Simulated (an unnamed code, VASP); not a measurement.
This is a calculation of Ge3Pd for the unnamed code.

Contents of input.yaml:

```yaml
crystal:
  lattice:
    - [4.142023, 0.0, 0.0]
    - [0.0, 4.142023, 0.0]
    - [0.0, 0.0, 4.142023]
  atoms:
    - { symbol: Pd, position: [0.00622, -0.004141, -0.016869] }
    - { symbol: Ge, position: [0.500399, 0.496279, 5.7e-05] }
    - { symbol: Ge, position: [0.499462, 0.005685, 0.499023] }
    - { symbol: Ge, position: [0.009616, 0.493489, 0.506108] }
hamiltonian:
  xc: pbe
  pseudopotentials: { kind: paw }
kpoints:
  mp_grid: { grid: [7, 7, 7] }
scf:
  occupations: { method: fermi_dirac, width: 0.05 }
output:
  forces: true
  stress: true
  eigenvalues: true
```

Potentials or basis: unnamed-code PAW.

Run with:

```bash
$ dft run input.yaml --threads 2 --pin off --max-ram 5120MiB --backend cpu --events-out ev --progress --plain --runs-dir out
```

Question: Translate it to VASP 6.6.1. Potentials there: VASP PAW PBE potentials, release 64 (Pd, Ge_d).

Answer: As run (the cutoff follows the program's own potentials):

File INCAR:

```
SYSTEM = Ge3Pd
  PREC = Accurate
  ENCUT = 520
  EDIFF = 1E-6
  ISMEAR = -1
  SIGMA = 0.05
  LREAL = .FALSE.
  LASPH = .TRUE.
  NELM = 100
  ALGO = Normal
  ISIF = 2
  LWAVE = .FALSE.
  LCHARG = .TRUE.
  GGA = PE
  LELF = .TRUE.
  LVHAR = .TRUE.
  NBANDS = 34
```

File KPOINTS:

```
Automatic mesh
0
G
  7 7 7
  0 0 0
```

Contents of POSCAR:

```
Ge3Pd
1.0
    4.1420230000      0.0000000000      0.0000000000
    0.0000000000      4.1420230000      0.0000000000
    0.0000000000      0.0000000000      4.1420230000
Pd Ge
1 3
Direct
    0.0062200000     -0.0041410000     -0.0168690000
    0.5003990000      0.4962790000      0.0000570000
    0.4994620000      0.0056850000      0.4990230000
    0.0096160000      0.4934890000      0.5061080000
```

Potentials or basis: VASP PAW PBE potentials, release 64 (Pd, Ge_d).

Run with:

```console
$ cat potpaw_PBE.64/Pd/POTCAR potpaw_PBE.64/Ge_d/POTCAR > POTCAR
$ mpirun -np 1 vasp_std > vasp.out
```

Both were run:

|  | VASP | unnamed code | unnamed code less VASP |
| --- | --- | --- | --- |
| gap on the k mesh at the Fermi level (eV) | none | none | - |
| pressure (GPa) | 0.2 | 0.1 | -0.09 |
| rms of the force components (eV/Å) | 0.073 | 0.072 | -0.0009 |

Atom by atom the forces differ by 0.001 eV/Å (rms over components). A gap of «none» marks a metal or a gap that the smearing closes. VASP's potentials hold 52 valence electrons a cell and the unnamed code's 60, so a difference there can come from the potentials and not from the codes.

How long it took:

|  | unnamed code | VASP |
| --- | --- | --- |
| wall time | 33 s | not given |
| run on | 2 threads | 1 core |
| processor | Intel Xeon at 2.5 GHz (Skylake/Cascade Lake) | Intel Xeon 6975P-C (Granite Rapids) |
| launch command | `dft run input.yaml --threads 2 --pin off --max-ram 5120MiB --backend cpu --events-out ev --progress --plain --runs-dir out` | `mpirun -np 1 vasp_std > vasp.out` |

Each run was timed once on a shared host, so it is rough. A run may also have computed things that aren't shown. The unnamed code was a development build.
